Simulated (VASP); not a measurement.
# MnO2 (P4_2/mnm) in VASP: a series of runs

MnO2 is run at these levels: PBE; tasks: single point.

Program: VASP 6.6.1. These are calculated values, not measurements. Logs are shortened: lines on timing, memory, paths and dates and some standing lists are left out, and cuts for length are marked.

### 1 The cell of the first run

It takes space group P4_2/mnm (No. 136, tetragonal). Conventional cell: a = 4.398 Å, b = 4.398 Å, c = 2.873 Å, α = 90.00°, β = 90.00°, γ = 90.00°. Mn (site symmetry mmm) has 6 O at 1.88 to 1.90 Å within 2.5 Å. O (site symmetry m2m) has 3 Mn at 1.88 to 1.90 Å and 1 O at 2.42 Å within 2.5 Å.

### 2 Single point, PBE

INCAR reads:

```
SYSTEM = MnO2
  ALGO = Normal
  EDIFF = 1E-6
  ENCUT = 600
  GGA = PE
  GGA_COMPAT = .False.
  ISIF = 2
  ISMEAR = 0
  LASPH = .True.
  LCHARG = .True.
  LELF = .True.
  LREAL = .False.
  LVHAR = .True.
  LWAVE = .False.
  NBANDS = 36
  NELM = 120
  PREC = Accurate
  SIGMA = 0.3
```

KPOINTS reads:

```
k-points
0
Gamma
  5 5 7
  0 0 0
```

POSCAR reads:

```
MnO2
1.0
    4.3983000000      0.0000000000      0.0000000000
    0.0000000000      4.3983000000      0.0000000000
    0.0000000000      0.0000000000      2.8730000000
Mn O
2 4
Direct
    0.0000000000      0.0000000000      0.0000000000
    0.5000000000      0.5000000000      0.5000000000
    0.3051500000      0.3051500000      0.0000000000
    0.1948500000      0.8051500000      0.5000000000
    0.6948500000      0.6948500000      0.0000000000
    0.8051500000      0.1948500000      0.5000000000
```

Potentials or basis: VASP PAW PBE potentials, release 64 (Mn_sv, O).

Command:

```bash
cat potpaw_PBE.64/Mn_sv/POTCAR potpaw_PBE.64/O/POTCAR > POTCAR
mpirun -np 1 vasp_std > vasp.out
```

OUTCAR:

```text
SYSTEM = MnO2
   EDIFF = 1E-6
   ENCUT = 600
   GGA = PE
   ISIF = 2
   ISMEAR = 0
   LASPH = .True.
   LREAL = .False.
   NELM = 120
   PREC = Accurate

 ion  position               nearest neighbor table
   1  0.000  0.000  0.000-   4 1.88   6 1.88   4 1.88   6 1.88   5 1.90   3 1.90
   2  0.500  0.500  0.500-   3 1.88   5 1.88   3 1.88   5 1.88   4 1.90   6 1.90
   3  0.305  0.305  0.000-   2 1.88   2 1.88   1 1.90
   4  0.195  0.805  0.500-   1 1.88   1 1.88   2 1.90
   5  0.695  0.695  0.000-   2 1.88   2 1.88   1 1.90
   6  0.805  0.195  0.500-   1 1.88   1 1.88   2 1.90

  LATTYP: Found a simple tetragonal cell.
 ALAT       =     4.3983000000
 C/A-ratio  =     0.6532069209

  Lattice vectors:

 A1 = (   4.3983000000,   0.0000000000,   0.0000000000)
 A2 = (   0.0000000000,   4.3983000000,   0.0000000000)
 A3 = (   0.0000000000,   0.0000000000,   2.8730000000)

Analysis of symmetry for initial positions (statically):
=====================================================================
 Subroutine PRICEL returns:
 Original cell was already a primitive cell.

 Routine SETGRP: Setting up the symmetry group for a
 simple tetragonal supercell.

 Subroutine GETGRP returns: Found 16 space group operations
 (whereof  8 operations were pure point group operations)
 out of a pool of 16 trial point group operations.

The static configuration has the point symmetry D_2h.
 The point group associated with its full space group is D_4h.

Analysis of symmetry for dynamics (positions and initial velocities):
=====================================================================
 Subroutine PRICEL returns:
 Original cell was already a primitive cell.

 Routine SETGRP: Setting up the symmetry group for a
 simple tetragonal supercell.

 Subroutine GETGRP returns: Found 16 space group operations
 (whereof  8 operations were pure point group operations)
 out of a pool of 16 trial point group operations.

The dynamic configuration has the point symmetry D_2h.
 The point group associated with its full space group is D_4h.

 Subroutine INISYM returns: Found 16 space group operations
 (whereof  8 operations are pure point group operations),
 and found     1 'primitive' translations

----------------------------------------------------------------------------------------

                                     Primitive cell

  volume of cell :      55.5783

  direct lattice vectors                    reciprocal lattice vectors
     4.398300000  0.000000000  0.000000000     0.227360571  0.000000000  0.000000000
     0.000000000  4.398300000  0.000000000     0.000000000  0.227360571  0.000000000
     0.000000000  0.000000000  2.873000000     0.000000000  0.000000000  0.348068221

  length of vectors
     4.398300000  4.398300000  2.873000000     0.227360571  0.227360571  0.348068221

  position of ions in fractional coordinates (direct lattice)
     0.000000000  0.000000000  0.000000000
     0.500000000  0.500000000  0.500000000
     0.305150000  0.305150000  0.000000000
     0.194850000  0.805150000  0.500000000
     0.694850000  0.694850000  0.000000000
     0.805150000  0.194850000  0.500000000

  ion indices of the primitive-cell ions
   primitive index   ion index
                 1           1
                 2           2
                 3           3
                 4           4
                 5           5
                 6           6

----------------------------------------------------------------------------------------

 KPOINTS: k-points

Automatic generation of k-mesh.
 Grid dimensions read from file:
 generate k-points for:    5    5    7

 Generating k-lattice:

  Cartesian coordinates                     Fractional coordinates (reciprocal lattice)
     0.045472114  0.000000000  0.000000000     0.200000000  0.000000000  0.000000000
     0.000000000  0.045472114  0.000000000     0.000000000  0.200000000  0.000000000
     0.000000000  0.000000000  0.049724032     0.000000000  0.000000000  0.142857143

  Length of vectors
     0.045472114  0.045472114  0.049724032

  Shift w.r.t. Gamma in fractional coordinates (k-lattice)
     0.000000000  0.000000000  0.000000000

 Subroutine IBZKPT returns following result:
 ===========================================

 Found     24 irreducible k-points:

 Following reciprocal coordinates:
            Coordinates               Weight
  0.000000  0.000000  0.000000      1.000000
  0.200000  0.000000  0.000000      4.000000
  0.400000  0.000000  0.000000      4.000000
  0.200000  0.200000  0.000000      4.000000
  0.400000  0.200000  0.000000      8.000000
  0.400000  0.400000  0.000000      4.000000
[... 16 lines left out ...]
  0.400000  0.200000  0.428571     16.000000
  0.400000  0.400000  0.428571      8.000000
   k-points           NKPTS =     24   k-points in BZ     NKDIM =     24   number of bands    NBANDS=     36
   number of dos      NEDOS =    301   number of ions     NIONS =      6
   total plane-waves  NPLWV =  31104
   dimension x,y,z NGX =    36 NGY =   36 NGZ =   24
   dimension x,y,z NGXF=    72 NGYF=   72 NGZF=   48
   ions per type =               2   4
   NGX,Y,Z   is equivalent  to a cutoff of  13.61, 13.61, 13.89 a.u.
   NGXF,Y,Z  is equivalent  to a cutoff of  27.21, 27.21, 27.78 a.u.
 SYSTEM =  MnO2
   PREC   = accura    normal or accurate (medium, high low for compatibility)
   ISTART =      0    job   : 0-new  1-cont  2-samecut
   ICHARG =      2    charge: 1-file 2-atom 10-const
   ISPIN  =      1    spin polarized calculation?
   LNONCOLLINEAR =      F non collinear calculations
   LSORBIT =      F    spin-orbit coupling
   LASPH  =      T    aspherical Exc in radial PAW
   ENCUT  =  600.0 eV  44.10 Ry    6.64 a.u.   8.78  8.78  5.74*2*pi/ulx,y,z
   NELM   =    120;   NELMIN=  2; NELMDL= -5     # of ELM steps
   EDIFF  = 0.1E-05   stopping-criterion for ELM
   LREAL  =      F    real-space projection
   EDIFFG = 0.1E-04   stopping-criterion for IOM
   NSW    =      0    number of steps for IOM
   IBRION =     -1    ionic relax: 0-MD 1-quasi-New 2-CG
   NFREE  =      0    steps in history (QN), initial steepest desc. (CG)
   ISIF   =      2    stress and relaxation
   ISYM   =      2    0-nonsym 1-usesym 2-fastsym
   POTIM  = 0.5000    time-step for ionic-motion
   TEBEG  =    0.0;   TEEND  =   0.0 temperature during run
   PSTRESS=    0.0 pullay stress
   NELECT =      54.0000    total number of electrons
   NUPDOWN=      -1.0000    fix difference up-down
   EMIN   =  10.00;   EMAX   =-10.00  energy-range for DOS
   EFERMI =   0.00;   METHOD = LEGACY
   ISMEAR =     0;   SIGMA  =   0.30  broadening in eV -4-tet -1-fermi 0-gaus
   EFERMI_NEDOS =   21; number of points for ismear=-14 and -15
   IALGO  =     38    algorithm
   IMIX   =      4    mixing-type and parameters
     AMIX     =   0.40;   BMIX     =  1.00
     AMIX_MAG =   1.60;   BMIX_MAG =  1.00
  volume/ion in A,a.u.               =       9.26        62.51
  Fermi-wavevector in a.u.,A,eV,Ry     =   1.621453  3.064101 35.771202  2.629109
  Thomas-Fermi vector in A             =   2.715226
   LORBIT       =      0    0 simple, 1 ext, 2 COOP (PROOUT), +10 PAW based schemes
   GGA     = PE    functional components
   LHFCALC =     F    Hartree Fock is set to
   AEXX    =    0.0000 exact exchange contribution
   IVDW    =     0    specifies the selected vdW correction
   LEPSILON=     F    determine dielectric tensor
   LRPA    =     F    only Hartree local field effects (RPA)
 non-spin polarized calculation
 Gauss-broadening in eV      SIGMA  =   0.30
  energy-cutoff  :      600.00
  volume of cell :       55.58
 maximum number of plane-waves:      1883
 NGX is ok and might be reduce to    36
   NGX = 17   NGY = 17   NGZ = 11

 number of electron      53.9999939 magnetization

 Free energy of the ion-electron system (eV)
  ---------------------------------------------------
  ext. energy  EPLUGINS =         0.00000000
  ---------------------------------------------------
  free energy    TOTEN  =       -47.00241632 eV

  energy without entropy =      -46.63606628  energy(sigma->0) =      -46.81924130

 E-fermi :   6.7781     XC(G=0): -12.0905

 val. band max:        6.7688311646   @ k =   0.2000   0.2000   0.4286
 cond. band min:       6.7799318415   @ k =   0.2000   0.0000   0.4286
 fundamental gap:      0.0111006769
 Fermi energy:         6.7781356102

 k-point     1 :       0.0000    0.0000    0.0000
  band No.  band energies     occupation
      1     -73.2945      2.00000
      2     -73.2913      2.00000
      3     -42.1254      2.00000
      4     -42.1254      2.00000
      5     -41.9668      2.00000
      6     -41.9668      2.00000
[... 28 lines left out ...]
     35      14.5104      0.00000
     36      17.9664      0.00000

 k-point     2 :       0.2000    0.0000    0.0000
  band No.  band energies     occupation
      1     -73.2942      2.00000
      2     -73.2916      2.00000
      3     -42.1249      2.00000
      4     -42.1248      2.00000
      5     -41.9675      2.00000
      6     -41.9675      2.00000
[... 28 lines left out ...]
     35      15.0337      0.00000
     36      17.9360      0.00000

 k-point     3 :       0.4000    0.0000    0.0000
  band No.  band energies     occupation
      1     -73.2934      2.00000
      2     -73.2924      2.00000
      3     -42.1241      2.00000
      4     -42.1240      2.00000
      5     -41.9683      2.00000
      6     -41.9682      2.00000
[... 28 lines left out ...]
     35      16.2237      0.00000
     36      17.3883      0.00000
[... 742 lines left out ...]
 k-point    23 :       0.4000    0.2000    0.4286
  band No.  band energies     occupation
      1     -73.2842      2.00000
      2     -73.2840      2.00000
      3     -42.1167      2.00000
      4     -42.1161      2.00000
      5     -42.0220      2.00000
      6     -42.0210      2.00000
[... 28 lines left out ...]
     35      18.5443      0.00000
     36      19.2164      0.00000

 k-point    24 :       0.4000    0.4000    0.4286
  band No.  band energies     occupation
      1     -73.2841      2.00000
      2     -73.2841      2.00000
      3     -42.1163      2.00000
      4     -42.1157      2.00000
      5     -42.0221      2.00000
      6     -42.0216      2.00000
[... 28 lines left out ...]
     35      18.3908      0.00000
     36      18.7213      0.00000

------------------------ aborting loop because EDIFF is reached ----------------------------------------

  FORCE on cell =-STRESS in cart. coord.  units (eV):
  Direction    XX          YY          ZZ          XY          YZ          ZX
  --------------------------------------------------------------------------------------
  -------------------------------------------------------------------------------------
  Total       -1.9020622     -1.9020622     -3.9754075      0.0000000      0.0000000      0.0000000
  in kB      -54.8314794    -54.8314794   -114.6006059      0.0000000      0.0000000      0.0000000
  external PRESSURE =     -74.7545216 kB  Pullay stress =       0.0000000 kB

 VOLUME and BASIS-vectors are now :
 -----------------------------------------------------------------------------
  energy-cutoff  :      600.00
  volume of cell :       55.58
      direct lattice vectors                 reciprocal lattice vectors
     4.398300000  0.000000000  0.000000000     0.227360571  0.000000000  0.000000000
     0.000000000  4.398300000  0.000000000     0.000000000  0.227360571  0.000000000
     0.000000000  0.000000000  2.873000000     0.000000000  0.000000000  0.348068221

 POSITION                                       TOTAL-FORCE (eV/Angst)
 -----------------------------------------------------------------------------------
      0.00000      0.00000      0.00000         0.000000     -0.000000     -0.000000
      2.19915      2.19915      1.43650         0.000000     -0.000000     -0.000000
      1.34214      1.34214      0.00000        -0.186746     -0.186746     -0.000000
      0.85701      3.54129      1.43650         0.186746     -0.186746     -0.000000
      3.05616      3.05616      0.00000         0.186746      0.186746      0.000000
      3.54129      0.85701      1.43650        -0.186746      0.186746      0.000000
 -----------------------------------------------------------------------------------
    total drift:                                0.000000      0.000000      0.000000

  FREE ENERGIE OF THE ION-ELECTRON SYSTEM (eV)
  ---------------------------------------------------
  free  energy   TOTEN  =       -47.0024163238 eV

  energy  without entropy=      -46.6360662786  energy(sigma->0) =      -46.81924130
```

Run time: 26 s. Hardware: 1 thread of Intel Xeon 6975P-C (Granite Rapids), shared host; peak memory 0.19 GiB.

What came out:

| Quantity | Value |
| --- | --- |
| Free energy | -47.0024 eV |
| Pressure | -7.5 GPa |
| Largest force | 0.264 eV/Å |
| Band gap on the k mesh | zero (band 27 reaches 6.93 eV, above the bottom of band 28 at 6.17 eV) |

Forces in eV/Å, atoms in the order of the input:
```
Mn   0.000  0.000  0.000
Mn   0.000  0.000  0.000
O   -0.187 -0.187  0.000
O    0.187 -0.187  0.000
O    0.187  0.187  0.000
O   -0.187  0.187  0.000
```

Stress tensor (GPa, compression positive):
```
 -5.48   0.00   0.00
  0.00  -5.48   0.00
  0.00   0.00 -11.46
```

Caveat: the run has no spin polarisation; semilocal functionals often make such compounds metallic where correlation or magnetic order opens a gap, which also shifts bond lengths.

### 3 Single point, PBE

INCAR reads:

```
PREC     = Accurate       # precision mode
ENCUT    = 600            # plane-wave cutoff, eV
EDIFF    = 1E-6           # SCF threshold, eV
ISMEAR   = -1             # smearing method
SIGMA    = 0.02           # smearing width, eV
LREAL    = False          # projectors in reciprocal space
LASPH    = True           # aspherical terms in the spheres
NELM     = 120            # most SCF steps
ALGO     = Normal         # electronic algorithm
ISIF     = 2              # what is computed and relaxed
LWAVE    = False          # write WAVECAR
LCHARG   = False          # write CHGCAR
GGA      = PE             # functional
NBANDS   = 36             # bands
GGA_COMPAT= False
```

KPOINTS reads:

```
Automatic mesh
0
Gamma
  5 5 7
```

POSCAR is that of step 2.

Potentials or basis: VASP PAW PBE potentials, release 64 (Mn_sv, O).

Command:

```bash
cat potpaw_PBE.64/Mn_sv/POTCAR potpaw_PBE.64/O/POTCAR > POTCAR
mpirun -np 1 vasp_std > vasp.out
```

Run time: 27 s. Hardware: 1 thread of Intel Xeon 6975P-C (Granite Rapids), shared host; peak memory 0.19 GiB.

It converged, with:

```yaml
Free_energy: -46.8073 eV
Pressure: -8.1 GPa
Largest_force: 0.321 eV/Å
Band_gap_on_the_k_mesh: zero (band 27 reaches 6.93 eV, above the bottom of band 28 at 6.18 eV)
```

Forces on the atoms (eV/Å):
```
Mn   0.000  0.000  0.000
Mn   0.000  0.000  0.000
O   -0.227 -0.227  0.000
O    0.227 -0.227  0.000
O    0.227  0.227  0.000
O   -0.227  0.227  0.000
```

Stress tensor (GPa, compression positive):
```
 -5.78   0.00   0.00
  0.00  -5.78   0.00
  0.00   0.00 -12.76
```

Levels at points of the mesh, in eV from the Fermi level:
| k point | band 23 | band 24 | band 25 | band 26 | band 27 | band 28 | band 29 | band 30 | band 31 | band 32 |
| --- | --- | --- | --- | --- | --- | --- | --- | --- | --- | --- |
| (0.00, 0.00, 0.00) | -1.39 | -1.19 | -0.97 | -0.63 | -0.63 | -0.56 | -0.47 | 1.07 | 1.35 | 3.65 |

Caveat: the run has no spin polarisation; semilocal functionals often make such compounds metallic where correlation or magnetic order opens a gap, which also shifts bond lengths.

### 4 Single point, PBE

INCAR reads:

```
SYSTEM = MnO2
PREC     = Accurate       ! precision mode
ENCUT    = 600            ! plane-wave cutoff, eV
EDIFF    = 1E-6           ! SCF threshold, eV
ISMEAR   = -1             ! smearing method
SIGMA    = 0.01           ! smearing width, eV
LREAL    = .FALSE.        ! projectors in reciprocal space
LASPH    = .TRUE.         ! aspherical terms in the spheres
NELM     = 120            ! most SCF steps
ALGO     = Normal         ! electronic algorithm
ISIF     = 2              ! what is computed and relaxed
LWAVE    = .FALSE.        ! write WAVECAR
LCHARG   = .FALSE.        ! write CHGCAR
GGA      = PE             ! functional
NBANDS   = 36             ! bands
GGA_COMPAT= .FALSE.
```

KPOINTS reads:

```
Automatic mesh
0
G
  5 5 7
  0 0 0
```

POSCAR is that of step 3.

Command:

```bash
cat potpaw_PBE.64/Mn_sv/POTCAR potpaw_PBE.64/O/POTCAR > POTCAR
mpirun -np 1 vasp_std > vasp.out
```

Run time: 58 s. Hardware: 1 thread of Intel Xeon Platinum 8375C at 2.90GHz (Ice Lake), shared host; peak memory 0.19 GiB.

Results (log left out):

```
Free energy            : -46.8017 eV
Pressure               : -8.1 GPa
Largest force          : 0.322 eV/Å
Band gap on the k mesh : zero (band 27 reaches 6.93 eV, above the bottom of band 28 at 6.17 eV)
```

Forces on the atoms (eV/Å):
```
Mn   0.000  0.000  0.000
Mn   0.000  0.000  0.000
O   -0.228 -0.228  0.000
O    0.228 -0.228  0.000
O    0.228  0.228  0.000
O   -0.228  0.228  0.000
```

Stress tensor (GPa, compression positive):
```
 -5.65   0.00   0.00
  0.00  -5.65   0.00
  0.00   0.00 -13.02
```

Levels at points of the mesh, in eV from the Fermi level:
```
           k point  band 24  band 25  band 26  band 27  band 28  band 29  band 30  band 31
(0.00, 0.00, 0.00)    -1.19    -0.96    -0.62    -0.62    -0.56    -0.47     1.08     1.36
```

Caveat: the run has no spin polarisation; semilocal functionals often make such compounds metallic where correlation or magnetic order opens a gap, which also shifts bond lengths. Spin polarisation is off, so any magnetic state and its effect on volume and gap are missing.

### 5 The runs side by side

```csv
smearing,gap on the mesh (eV),pressure (GPa),largest force (eV/Å)
gaussian 0.3 eV,none,-7.5,0.26
fermi-dirac 0.02 eV,none,-8.1,0.32
fermi-dirac 0.01 eV,none,-8.1,0.32
```

Alike in all rows: task single point; level PBE; potentials or basis VASP PAW PBE potentials, release 64 (Mn_sv, O); no spin polarisation; cell as given; k mesh 5 × 5 × 7; cutoff (eV) 600.

Every run on the cell as given and a fine mesh finds a metal.

Caveats: the run has no spin polarisation; semilocal functionals often make such compounds metallic where correlation or magnetic order opens a gap, which also shifts bond lengths.

Total energies depend on the potentials used, so only differences within one code and one set of settings carry meaning.
